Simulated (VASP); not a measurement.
# Be3ZnO (Pm-3m) in VASP: single point with PBE

Aim: the single point of Be3ZnO with PBE.

All numbers are computed with VASP 6.6.1; they aren't measurements. Logs are shortened: lines on timing, memory, paths and dates and some standing lists are left out, and cuts for length are marked.

### 1 The cell of the first run

The structure is cubic, space group Pm-3m (No. 221). Conventional cell: a = 3.578 Å, b = 3.578 Å, c = 3.578 Å, α = 90.00°, β = 90.00°, γ = 90.00°. Be (site symmetry 4/mmm) has 2 O at 1.79 Å within 2.4 Å. Within 3.3 Å of Zn (site symmetry m-3m) lie 12 Be at 2.53 Å and 8 O at 3.10 Å. Within 2.4 Å of O (site symmetry m-3m) lie 6 Be at 1.79 Å.

### 2 Single point, PBE

POSCAR

```
Be3ZnO
1.0
    3.5779347355      0.0000000000      0.0000000000
    0.0000000000      3.5779347355      0.0000000000
    0.0000000000      0.0000000000      3.5779347355
Be Zn O
3 1 1
Direct
    0.0000000000      0.5000000000      0.5000000000
    0.5000000000      0.5000000000      0.0000000000
    0.5000000000      0.0000000000      0.5000000000
    0.0000000000      0.0000000000      0.0000000000
    0.5000000000      0.5000000000      0.5000000000
```

INCAR.step1

```
PREC = Accurate
ENCUT = 520
EDIFF = 1E-6
ISMEAR = 0
SIGMA = 0.1
LREAL = False
LASPH = True
NELM = 120
ALGO = Normal
ISIF = 2
LWAVE = False
LCHARG = True
GGA = PE
NBANDS = 20
GGA_COMPAT = False
NEDOS = 2001
LORBIT = 11
```

KPOINTS.step1

```
regular mesh
0
Gamma
  10 10 10
```

INCAR.step2

```
PREC = Accurate
ENCUT = 520
EDIFF = 1E-6
ISMEAR = -5
SIGMA = 0.1
LREAL = False
LASPH = True
NELM = 120
ALGO = Normal
ISIF = 2
LWAVE = False
LCHARG = False
GGA = PE
LORBIT = 11
NEDOS = 2001
ICHARG = 11
GGA_COMPAT = False
```

KPOINTS.step2

```
regular mesh
0
Gamma
  15 15 15
```

Potentials or basis: VASP PAW PBE potentials, release 64 (Be, Zn, O).

Run with:

```sh
$ cat potpaw_PBE.64/Be/POTCAR potpaw_PBE.64/Zn/POTCAR potpaw_PBE.64/O/POTCAR > POTCAR
$ cp INCAR.step1 INCAR
$ cp KPOINTS.step1 KPOINTS
$ mpirun -np 1 vasp_std > vasp.out
$ cp INCAR.step2 INCAR
$ cp KPOINTS.step2 KPOINTS
$ mpirun -np 1 vasp_std > vasp.out
```

OUTCAR:

```text
PREC = Accurate
   ENCUT = 520
   EDIFF = 1E-6
   ISMEAR = -5
   LREAL = False
   LASPH = True
   NELM = 120
   ISIF = 2
   GGA = PE
   LORBIT = 11
   ICHARG = 11

 ion  position               nearest neighbor table
   1  0.000  0.500  0.500-   5 1.79   5 1.79   4 2.53   4 2.53   4 2.53   4 2.53
   2  0.500  0.500  0.000-   5 1.79   5 1.79   4 2.53   4 2.53   4 2.53   4 2.53
   3  0.500  0.000  0.500-   5 1.79   5 1.79   4 2.53   4 2.53   4 2.53   4 2.53
   4  0.000  0.000  0.000-   1 2.53   2 2.53   3 2.53   1 2.53   3 2.53   1 2.53   2 2.53   1 2.53
                             2 2.53   3 2.53   3 2.53   2 2.53
   5  0.500  0.500  0.500-   1 1.79   2 1.79   3 1.79   2 1.79   3 1.79   1 1.79

  LATTYP: Found a simple cubic cell.
 ALAT       =     3.5779347355

  Lattice vectors:

 A1 = (   3.5779347355,   0.0000000000,   0.0000000000)
 A2 = (   0.0000000000,   3.5779347355,   0.0000000000)
 A3 = (   0.0000000000,   0.0000000000,   3.5779347355)

Analysis of symmetry for initial positions (statically):
=====================================================================
 Subroutine PRICEL returns:
 Original cell was already a primitive cell.

 Routine SETGRP: Setting up the symmetry group for a
 simple cubic supercell.

 Subroutine GETGRP returns: Found 48 space group operations
 (whereof 48 operations were pure point group operations)
 out of a pool of 48 trial point group operations.

The static configuration has the point symmetry O_h .

Analysis of symmetry for dynamics (positions and initial velocities):
=====================================================================
 Subroutine PRICEL returns:
 Original cell was already a primitive cell.

 Routine SETGRP: Setting up the symmetry group for a
 simple cubic supercell.

 Subroutine GETGRP returns: Found 48 space group operations
 (whereof 48 operations were pure point group operations)
 out of a pool of 48 trial point group operations.

The dynamic configuration has the point symmetry O_h .

 Subroutine INISYM returns: Found 48 space group operations
 (whereof 48 operations are pure point group operations),
 and found     1 'primitive' translations

----------------------------------------------------------------------------------------

                                     Primitive cell

  volume of cell :      45.8034

  direct lattice vectors                    reciprocal lattice vectors
     3.577934735  0.000000000  0.000000000     0.279490844  0.000000000  0.000000000
     0.000000000  3.577934735  0.000000000     0.000000000  0.279490844  0.000000000
     0.000000000  0.000000000  3.577934735     0.000000000  0.000000000  0.279490844

  length of vectors
     3.577934735  3.577934735  3.577934735     0.279490844  0.279490844  0.279490844

  position of ions in fractional coordinates (direct lattice)
     0.000000000  0.500000000  0.500000000
     0.500000000  0.500000000  0.000000000
     0.500000000  0.000000000  0.500000000
     0.000000000  0.000000000  0.000000000
     0.500000000  0.500000000  0.500000000

  ion indices of the primitive-cell ions
   primitive index   ion index
                 1           1
                 2           2
                 3           3
                 4           4
                 5           5

----------------------------------------------------------------------------------------

 KPOINTS: regular mesh

Automatic generation of k-mesh.
 Grid dimensions read from file:
 generate k-points for:   15   15   15

 Generating k-lattice:

  Cartesian coordinates                     Fractional coordinates (reciprocal lattice)
     0.018632723  0.000000000  0.000000000     0.066666667  0.000000000  0.000000000
     0.000000000  0.018632723  0.000000000     0.000000000  0.066666667  0.000000000
     0.000000000  0.000000000  0.018632723     0.000000000  0.000000000  0.066666667

  Length of vectors
     0.018632723  0.018632723  0.018632723

  Shift w.r.t. Gamma in fractional coordinates (k-lattice)
     0.000000000  0.000000000  0.000000000

 TETIRR: Found   1667 inequivalent tetrahedra from    20250

 Subroutine IBZKPT returns following result:
 ===========================================

 Found    120 irreducible k-points:

 Following reciprocal coordinates:
            Coordinates               Weight
  0.000000  0.000000  0.000000      1.000000
  0.066667  0.000000  0.000000      6.000000
  0.133333  0.000000  0.000000      6.000000
  0.200000  0.000000  0.000000      6.000000
  0.266667  0.000000  0.000000      6.000000
  0.333333  0.000000  0.000000      6.000000
[... 16 lines left out ...]
  0.266667  0.200000  0.000000     24.000000
  0.333333  0.200000  0.000000     24.000000
 [... further k-points ...]
   k-points           NKPTS =    120   k-points in BZ     NKDIM =    120   number of bands    NBANDS=     16
   number of dos      NEDOS =   2001   number of ions     NIONS =      5
   total plane-waves  NPLWV =  21952
   dimension x,y,z NGX =    28 NGY =   28 NGZ =   28
   dimension x,y,z NGXF=    56 NGYF=   56 NGZF=   56
   ions per type =               3   1   1
   NGX,Y,Z   is equivalent  to a cutoff of  13.01, 13.01, 13.01 a.u.
   NGXF,Y,Z  is equivalent  to a cutoff of  26.02, 26.02, 26.02 a.u.
 SYSTEM =  unknown system
   PREC   = accura    normal or accurate (medium, high low for compatibility)
   ISTART =      0    job   : 0-new  1-cont  2-samecut
   ICHARG =     11    charge: 1-file 2-atom 10-const
   ISPIN  =      1    spin polarized calculation?
   LNONCOLLINEAR =      F non collinear calculations
   LSORBIT =      F    spin-orbit coupling
   LASPH  =      T    aspherical Exc in radial PAW
   ENCUT  =  520.0 eV  38.22 Ry    6.18 a.u.   6.65  6.65  6.65*2*pi/ulx,y,z
   NELM   =    120;   NELMIN=  2; NELMDL=  0     # of ELM steps
   EDIFF  = 0.1E-05   stopping-criterion for ELM
   LREAL  =      F    real-space projection
   EDIFFG = 0.1E-04   stopping-criterion for IOM
   NSW    =      0    number of steps for IOM
   IBRION =     -1    ionic relax: 0-MD 1-quasi-New 2-CG
   NFREE  =      0    steps in history (QN), initial steepest desc. (CG)
   ISIF   =      2    stress and relaxation
   ISYM   =      2    0-nonsym 1-usesym 2-fastsym
   POTIM  = 0.5000    time-step for ionic-motion
   TEBEG  =    0.0;   TEEND  =   0.0 temperature during run
   PSTRESS=    0.0 pullay stress
   NELECT =      24.0000    total number of electrons
   NUPDOWN=      -1.0000    fix difference up-down
   EMIN   =  10.00;   EMAX   =-10.00  energy-range for DOS
   EFERMI =   0.00;   METHOD = LEGACY
   ISMEAR =    -5;   SIGMA  =   0.10  broadening in eV -4-tet -1-fermi 0-gaus
   EFERMI_NEDOS =   21; number of points for ismear=-14 and -15
   IALGO  =     38    algorithm
   IMIX   =      4    mixing-type and parameters
     AMIX     =   0.40;   BMIX     =  1.00
     AMIX_MAG =   1.60;   BMIX_MAG =  1.00
  volume/ion in A,a.u.               =       9.16        61.82
  Fermi-wavevector in a.u.,A,eV,Ry     =   1.319814  2.494087 23.700122  1.741910
  Thomas-Fermi vector in A             =   2.449685
   LORBIT       =     11    0 simple, 1 ext, 2 COOP (PROOUT), +10 PAW based schemes
   GGA     = PE    functional components
   LHFCALC =     F    Hartree Fock is set to
   AEXX    =    0.0000 exact exchange contribution
   IVDW    =     0    specifies the selected vdW correction
   LEPSILON=     F    determine dielectric tensor
   LRPA    =     F    only Hartree local field effects (RPA)
 non-spin polarized calculation
 Fermi weights with tetrahedron method with Bloechl corrections
  energy-cutoff  :      520.00
  volume of cell :       45.80
 maximum number of plane-waves:      1261
 NGX is ok and might be reduce to    28

 number of electron      23.9999995 magnetization

 Free energy of the ion-electron system (eV)
  ---------------------------------------------------
  ext. energy  EPLUGINS =         0.00000000
  ---------------------------------------------------
  free energy    TOTEN  =       -18.99753390 eV

  energy without entropy =      -18.99753390  energy(sigma->0) =      -18.99753390

 E-fermi :   6.7220     XC(G=0): -11.1714

 val. band max:        6.7777057070   @ k =   0.4667   0.0667   0.0000
 cond. band min:       6.6511789411   @ k =   0.2000   0.2000   0.1333
 fundamental gap:     -0.1265267658
 Fermi energy:         6.7220002224

 k-point     1 :       0.0000    0.0000    0.0000
  band No.  band energies     occupation
      1     -15.7636      2.00000
      2      -2.4085      2.00000
      3      -2.4085      2.00000
      4      -2.4085      2.00000
      5      -2.0391      2.00000
      6      -1.6152      2.00000
[... 8 lines left out ...]
     15       8.6633      0.00000
     16      12.5859      0.00000

 k-point     2 :       0.0667    0.0000    0.0000
  band No.  band energies     occupation
      1     -15.7621      2.00000
      2      -2.7308      2.00000
      3      -2.4080      2.00000
      4      -2.4080      2.00000
      5      -1.7102      2.00000
      6      -1.6151      2.00000
[... 8 lines left out ...]
     15       9.1640      0.00000
     16      12.4486      0.00000

 k-point     3 :       0.1333    0.0000    0.0000
  band No.  band energies     occupation
      1     -15.7581      2.00000
      2      -3.1420      2.00000
      3      -2.4071      2.00000
      4      -2.4071      2.00000
      5      -1.6149      2.00000
      6      -1.5776      2.00000
[... 8 lines left out ...]
     15       9.9306      0.00000
     16      12.1151      0.00000
[... 362 lines left out ...]
 k-point    23 :       0.2667    0.2000    0.0000
  band No.  band energies     occupation
      1     -15.7400      2.00000
      2      -3.6903      2.00000
      3      -2.6893      2.00000
      4      -2.3173      2.00000
      5      -1.5738      2.00000
      6      -1.4400      2.00000
[... 8 lines left out ...]
     15      10.6003      0.00000
     16      10.7487      0.00000

 k-point    24 :       0.3333    0.2000    0.0000
  band No.  band energies     occupation
      1     -15.7356      2.00000
      2      -3.8081      2.00000
      3      -2.6622      2.00000
      4      -2.2900      2.00000
      5      -1.5809      2.00000
      6      -1.4159      2.00000
[... 8 lines left out ...]
     15      10.5828      0.00000
     16      10.8382      0.00000

 [... further k-points ...]
[... 5 lines left out ...]
  --------------------------------------------------------------------------------------
  -------------------------------------------------------------------------------------
  Total        0.0973380      0.0973380      0.0973380     -0.0000000      0.0000000     -0.0000000
  in kB        3.4048340      3.4048340      3.4048340     -0.0000000      0.0000000     -0.0000000
  external PRESSURE =       3.4048340 kB  Pullay stress =       0.0000000 kB

 VOLUME and BASIS-vectors are now :
 -----------------------------------------------------------------------------
  energy-cutoff  :      520.00
  volume of cell :       45.80
      direct lattice vectors                 reciprocal lattice vectors
     3.577934735  0.000000000  0.000000000     0.279490844  0.000000000  0.000000000
     0.000000000  3.577934735  0.000000000     0.000000000  0.279490844  0.000000000
     0.000000000  0.000000000  3.577934735     0.000000000  0.000000000  0.279490844

 POSITION                                       TOTAL-FORCE (eV/Angst)
 -----------------------------------------------------------------------------------
      0.00000      1.78897      1.78897         0.000000      0.000000      0.000000
      1.78897      1.78897      0.00000         0.000000      0.000000      0.000000
      1.78897      0.00000      1.78897         0.000000      0.000000      0.000000
      0.00000      0.00000      0.00000         0.000000      0.000000      0.000000
      1.78897      1.78897      1.78897         0.000000      0.000000      0.000000
 -----------------------------------------------------------------------------------
    total drift:                                0.000000      0.000000     -0.000000

  FREE ENERGIE OF THE ION-ELECTRON SYSTEM (eV)
  ---------------------------------------------------
  free  energy   TOTEN  =       -18.9975338996 eV

  energy  without entropy=      -18.9975338996  energy(sigma->0) =      -18.99753390

 total charge

# of ion       s       p       d       tot
------------------------------------------
    1        0.329   0.579   0.000   0.908
    2        0.329   0.579   0.000   0.908
    3        0.329   0.579   0.000   0.908
    4        0.657   0.647   9.664  10.968
    5        1.578   3.563   0.000   5.141
--------------------------------------------------
tot          3.222   5.947   9.664  18.833
```

Run time: 82 s. Hardware: 1 thread of Intel Xeon 8481C, shared host; peak memory 0.21 GiB.

Results:

| Item | Value |
| --- | --- |
| Valence electrons inside the program's atomic spheres | Be 0.91; Zn 10.97; O 5.14 |
